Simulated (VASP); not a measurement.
CsCl:

```
CELL_PARAMETERS angstrom
0.00000 3.36306 3.50210
3.50210 0.00000 3.50210
3.50210 3.36306 0.00000
ATOMIC_POSITIONS crystal
Cs 0.00000 0.00000 0.00000
Cl 0.50000 0.50000 0.50000
```

This cell differs from its parent crystal: uniaxial y strain -4.0%.

Base run:

```yaml
Program: VASP 6.6.1
Functional: r2SCAN
Potentials_or_basis: VASP PAW PBE potentials, release 64 (Cs_sv, Cl)
Cutoff: 550 eV
k_mesh: 6 × 6 × 6
Occupations: gaussian, width 0.01 eV
Spin: no spin polarisation
```

Its results: band gap on the k mesh 5.46 eV (least direct gap 5.54 eV); pressure 0.8 GPa.

The run is repeated on the same cell with these changes: functional from r2SCAN to PBE; cutoff from 550 eV to 500 eV; occupations from gaussian, width 0.01 eV to fermi-dirac, width 0.02 eV. What comes out?

Band gap on the k mesh 4.92 eV (least direct gap 4.98 eV); pressure 1.1 GPa.

Caveats: spin-orbit coupling is left out, which moves the levels of the heavy elements; the PAW data sets were made with another functional, which shifts forces and pressure a little (at least some runs).

A k mesh can miss the band edges.

Wall times with 2 atoms in the input: PBE single point, 36 s; r2SCAN single point, 2.4 min. They ran on one MPI rank of Intel Xeon Platinum 8259CL (Skylake/Cascade Lake). Launch command: `mpirun -np 1 vasp_std > vasp.out`. The times give a sense of scale, and aren't a controlled comparison. The hosts were shared, so the times are rough.
